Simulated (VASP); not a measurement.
# H2 in VASP: a series of runs

Runs on H2. Level: r2SCAN. Tasks: single point.

All numbers are computed with VASP 6.6.1; they aren't measurements. Logs are shortened: lines on timing, memory, paths and dates and some standing lists are left out, and cuts for length are marked.

### 1 The cell of the first run

The cell holds a molecule in a box, 2 atoms: a = 12.000 Å, b = 12.200 Å, c = 12.400 Å, α = 90.00°, β = 90.00°, γ = 90.00°.

### 2 Single point, r2SCAN

Contents of POSCAR:

```
H
1.0
   12.0000000000      0.0000000000      0.0000000000
    0.0000000000     12.2000000000      0.0000000000
    0.0000000000      0.0000000000     12.4000000000
H
2
Direct
    0.5000000000      0.5000000000      0.4701101581
    0.5000000000      0.5000000000      0.5298898419
```

Contents of INCAR.step1:

```
SYSTEM = H
ALGO = Normal
EDIFF = 1E-5
ENCUT = 440
GGA = PE
GGA_COMPAT = .FALSE.
ISMEAR = 0
LASPH = .TRUE.
LCHARG = .FALSE.
LREAL = .FALSE.
LWAVE = .TRUE.
NBANDS = 8
NELM = 120
NELMDL = -8
PREC = Accurate
SIGMA = 0.01
```

Contents of INCAR.step2:

```
SYSTEM = H
ALGO = Normal
EDIFF = 1E-6
ENCUT = 440
GGA_COMPAT = .FALSE.
ISIF = 2
ISMEAR = 0
ISTART = 1
LASPH = .TRUE.
LCHARG = .FALSE.
LMIXTAU = .TRUE.
LREAL = .FALSE.
LWAVE = .FALSE.
METAGGA = R2SCAN
NBANDS = 8
NELM = 120
PREC = Accurate
SIGMA = 0.01
```

Contents of KPOINTS:

```
k-points
0
G
  1 1 1
  0 0 0
```

Potentials or basis: VASP PAW PBE potentials, release 64 (H).

Launch:

```bash
$ cat potpaw_PBE.64/H/POTCAR > POTCAR
$ cp INCAR.step1 INCAR
$ mpirun -np 1 vasp_gam > vasp.out
$ cp INCAR.step2 INCAR
$ mpirun -np 1 vasp_gam > vasp.out
```

OUTCAR:

```text
SYSTEM = H
   EDIFF = 1E-6
   ENCUT = 440
   ISIF = 2
   ISMEAR = 0
   ISTART = 1
   LASPH = .TRUE.
   LREAL = .FALSE.
   METAGGA = R2SCAN
   NELM = 120
   PREC = Accurate

 ion  position               nearest neighbor table
   1  0.500  0.500  0.470-   2 0.74
   2  0.500  0.500  0.530-   1 0.74

  LATTYP: Found a simple orthorhombic cell.
 ALAT       =    12.0000000000
 B/A-ratio  =     1.0166666667
 C/A-ratio  =     1.0333333333

  Lattice vectors:

 A1 = (  12.0000000000,   0.0000000000,   0.0000000000)
 A2 = (   0.0000000000,  12.2000000000,   0.0000000000)
 A3 = (   0.0000000000,   0.0000000000,  12.4000000000)

Analysis of symmetry for initial positions (statically):
=====================================================================
 Subroutine PRICEL returns:
 Original cell was already a primitive cell.

 Routine SETGRP: Setting up the symmetry group for a
 simple orthorhombic supercell.

 Subroutine GETGRP returns: Found  8 space group operations
 (whereof  8 operations were pure point group operations)
 out of a pool of  8 trial point group operations.

The static configuration has the point symmetry D_2h.

Analysis of symmetry for dynamics (positions and initial velocities):
=====================================================================
 Subroutine PRICEL returns:
 Original cell was already a primitive cell.

 Routine SETGRP: Setting up the symmetry group for a
 simple orthorhombic supercell.

 Subroutine GETGRP returns: Found  8 space group operations
 (whereof  8 operations were pure point group operations)
 out of a pool of  8 trial point group operations.

The dynamic configuration has the point symmetry D_2h.

 Subroutine INISYM returns: Found  8 space group operations
 (whereof  8 operations are pure point group operations),
 and found     1 'primitive' translations

----------------------------------------------------------------------------------------

                                     Primitive cell

  volume of cell :    1815.3600

  direct lattice vectors                    reciprocal lattice vectors
    12.000000000  0.000000000  0.000000000     0.083333333  0.000000000  0.000000000
     0.000000000 12.200000000  0.000000000     0.000000000  0.081967213  0.000000000
     0.000000000  0.000000000 12.400000000     0.000000000  0.000000000  0.080645161

  length of vectors
    12.000000000 12.200000000 12.400000000     0.083333333  0.081967213  0.080645161

  position of ions in fractional coordinates (direct lattice)
     0.500000000  0.500000000  0.470110158
     0.500000000  0.500000000  0.529889842

  ion indices of the primitive-cell ions
   primitive index   ion index
                 1           1
                 2           2

----------------------------------------------------------------------------------------

 KPOINTS: k-points

Automatic generation of k-mesh.
 Grid dimensions read from file:
 generate k-points for:    1    1    1

 Generating k-lattice:

  Cartesian coordinates                     Fractional coordinates (reciprocal lattice)
     0.083333333  0.000000000  0.000000000     1.000000000  0.000000000  0.000000000
     0.000000000  0.081967213  0.000000000     0.000000000  1.000000000  0.000000000
     0.000000000  0.000000000  0.080645161     0.000000000  0.000000000  1.000000000

  Length of vectors
     0.083333333  0.081967213  0.080645161

  Shift w.r.t. Gamma in fractional coordinates (k-lattice)
     0.000000000  0.000000000  0.000000000

 Subroutine IBZKPT returns following result:
 ===========================================

 Found      1 irreducible k-points:

 Following reciprocal coordinates:
            Coordinates               Weight
  0.000000  0.000000  0.000000      1.000000
   k-points           NKPTS =      1   k-points in BZ     NKDIM =      1   number of bands    NBANDS=      8
   number of dos      NEDOS =    301   number of ions     NIONS =      2
   total plane-waves  NPLWV = 635040
   dimension x,y,z NGX =    84 NGY =   84 NGZ =   90
   dimension x,y,z NGXF=   168 NGYF=  168 NGZF=  180
   ions per type =               2
   NGX,Y,Z   is equivalent  to a cutoff of  11.64, 11.45, 12.07 a.u.
   NGXF,Y,Z  is equivalent  to a cutoff of  23.27, 22.89, 24.13 a.u.
 SYSTEM =  H
   PREC   = accura    normal or accurate (medium, high low for compatibility)
   ISTART =      1    job   : 0-new  1-cont  2-samecut
   ICHARG =      0    charge: 1-file 2-atom 10-const
   ISPIN  =      1    spin polarized calculation?
   LNONCOLLINEAR =      F non collinear calculations
   LSORBIT =      F    spin-orbit coupling
   LASPH  =      T    aspherical Exc in radial PAW
   ENCUT  =  440.0 eV  32.34 Ry    5.69 a.u.  20.52 20.87 21.21*2*pi/ulx,y,z
   NELM   =    120;   NELMIN=  2; NELMDL=  0     # of ELM steps
   EDIFF  = 0.1E-05   stopping-criterion for ELM
   LREAL  =      F    real-space projection
   EDIFFG = 0.1E-04   stopping-criterion for IOM
   NSW    =      0    number of steps for IOM
   IBRION =     -1    ionic relax: 0-MD 1-quasi-New 2-CG
   NFREE  =      0    steps in history (QN), initial steepest desc. (CG)
   ISIF   =      2    stress and relaxation
   ISYM   =      2    0-nonsym 1-usesym 2-fastsym
   POTIM  = 0.5000    time-step for ionic-motion
   TEBEG  =    0.0;   TEEND  =   0.0 temperature during run
   PSTRESS=    0.0 pullay stress
   NELECT =       2.0000    total number of electrons
   NUPDOWN=      -1.0000    fix difference up-down
   EMIN   =  10.00;   EMAX   =-10.00  energy-range for DOS
   EFERMI =   0.00;   METHOD = LEGACY
   ISMEAR =     0;   SIGMA  =   0.01  broadening in eV -4-tet -1-fermi 0-gaus
   EFERMI_NEDOS =   21; number of points for ismear=-14 and -15
   IALGO  =     38    algorithm
   IMIX   =      4    mixing-type and parameters
     AMIX     =   0.40;   BMIX     =  1.00
     AMIX_MAG =   1.60;   BMIX_MAG =  1.00
  volume/ion in A,a.u.               =     907.68      6125.33
  Fermi-wavevector in a.u.,A,eV,Ry     =   0.169082  0.319519  0.388973  0.028589
  Thomas-Fermi vector in A             =   0.876804
   LORBIT       =      0    0 simple, 1 ext, 2 COOP (PROOUT), +10 PAW based schemes
   METAGGA = R2SCAN    functional components
   LHFCALC =     F    Hartree Fock is set to
   AEXX    =    0.0000 exact exchange contribution
   IVDW    =     0    specifies the selected vdW correction
   LEPSILON=     F    determine dielectric tensor
   LRPA    =     F    only Hartree local field effects (RPA)
 non-spin polarized calculation
 Gauss-broadening in eV      SIGMA  =   0.01
  energy-cutoff  :      440.00
  volume of cell :     1815.36
 maximum number of plane-waves:     19010
 NGX is ok and might be reduce to    84

 number of electron       2.0000004 magnetization

 Free energy of the ion-electron system (eV)
  ---------------------------------------------------
  ext. energy  EPLUGINS =         0.00000000
  ---------------------------------------------------
  free energy    TOTEN  =        -6.90324334 eV

  energy without entropy =       -6.90324334  energy(sigma->0) =       -6.90324334

 E-fermi : -10.7278     XC(G=0):  -0.0659

 val. band max:      -10.7987700439   @ k =   0.0000   0.0000   0.0000
 cond. band min:       0.0507432354   @ k =   0.0000   0.0000   0.0000
 fundamental gap:     10.8495132793
 Fermi energy:       -10.7277759495

 k-point     1 :       0.0000    0.0000    0.0000
  band No.  band energies     occupation
      1     -10.7988      2.00000
      2       0.0507      0.00000
      3       0.8527      0.00000
      4       1.0028      0.00000
      5       1.0054      0.00000
      6       1.0397      0.00000
      7       1.0443      0.00000
      8       1.2002      0.00000

------------------------ aborting loop because EDIFF is reached ----------------------------------------

  FORCE on cell =-STRESS in cart. coord.  units (eV):
  Direction    XX          YY          ZZ          XY          YZ          ZX
  --------------------------------------------------------------------------------------
  -------------------------------------------------------------------------------------
  Total       -0.0747111     -0.0756618     -0.0799358      0.0000000      0.0000000      0.0000000
  in kB       -0.0659376     -0.0667766     -0.0705487      0.0000000      0.0000000      0.0000000
  external PRESSURE =      -0.0677543 kB  Pullay stress =       0.0000000 kB

 VOLUME and BASIS-vectors are now :
 -----------------------------------------------------------------------------
  energy-cutoff  :      440.00
  volume of cell :     1815.36
      direct lattice vectors                 reciprocal lattice vectors
    12.000000000  0.000000000  0.000000000     0.083333333  0.000000000  0.000000000
     0.000000000 12.200000000  0.000000000     0.000000000  0.081967213  0.000000000
     0.000000000  0.000000000 12.400000000     0.000000000  0.000000000  0.080645161

 POSITION                                       TOTAL-FORCE (eV/Angst)
 -----------------------------------------------------------------------------------
      6.00000      6.10000      5.82937         0.000000      0.000000     -0.018760
      6.00000      6.10000      6.57063         0.000000      0.000000      0.018760
 -----------------------------------------------------------------------------------
    total drift:                                0.000000     -0.000000      0.000000

  FREE ENERGIE OF THE ION-ELECTRON SYSTEM (eV)
  ---------------------------------------------------
  free  energy   TOTEN  =        -6.9032433442 eV

  energy  without entropy=       -6.9032433442  energy(sigma->0) =       -6.90324334
```

It took 5.9 min on 1 thread of Intel Xeon 8481C, shared host; peak memory 1.2 GiB.

Results:

```yaml
Free_energy: -6.9032 eV
Largest_force: 0.019 eV/Å
Gap_between_the_frontier_levels: 10.85 eV
```

Forces in eV/Å, atoms in the order of the input:
```
H    0.000  0.000 -0.019
H    0.000  0.000  0.019
```

Caveat: the PAW data sets were made with another functional, which shifts forces and pressure a little.

### 3 Single point, r2SCAN

POSCAR is that of step 2.

Contents of INCAR.step1:

```
  PREC = Accurate
  ENCUT = 440
  ISMEAR = 0
  SIGMA = 0.01
  LREAL = F
  LASPH = T
  NELM = 120
  NBANDS = 8
  GGA = PE
  ALGO = Normal
  EDIFF = 1E-5
  LWAVE = T
  LCHARG = F
  GGA_COMPAT = F
  NELMDL = -8
```

Contents of INCAR.step2:

```
  PREC = Accurate
  ENCUT = 440
  EDIFF = 1E-6
  ISMEAR = 0
  SIGMA = 0.01
  LREAL = F
  LASPH = T
  NELM = 120
  ALGO = Normal
  ISIF = 2
  LWAVE = F
  LCHARG = F
  METAGGA = R2SCAN
  LMIXTAU = T
  NBANDS = 8
  ISTART = 1
  GGA_COMPAT = F
```

Contents of KPOINTS:

```
regular mesh
0
Gamma
  1 1 1
```

Potentials or basis: VASP PAW PBE potentials, release 64 (H).

Launch:

```bash
$ cat potpaw_PBE.64/H/POTCAR > POTCAR
$ cp INCAR.step1 INCAR
$ mpirun -np 1 vasp_gam > vasp.out
$ cp INCAR.step2 INCAR
$ mpirun -np 1 vasp_gam > vasp.out
```

Wall time 5.8 min (1 thread of Intel Xeon 8481C, shared host); peak memory 1.2 GiB.

Results (log left out):

| Item | Value |
| --- | --- |
| Free energy | -6.9032 eV |
| Largest force | 0.019 eV/Å |
| Gap between the frontier levels | 10.85 eV |

Forces in eV/Å, atoms in the order of the input:
```
H    0.000  0.000 -0.019
H    0.000  0.000  0.019
```

Levels at points of the mesh, in eV from the valence-band top:
```tsv
k point	band 1	band 2	band 3	band 4	band 5
(0.00, 0.00, 0.00)	0.00	10.85	11.65	11.80	11.80
```

Caveat: the PAW data sets were made with another functional, which shifts forces and pressure a little.
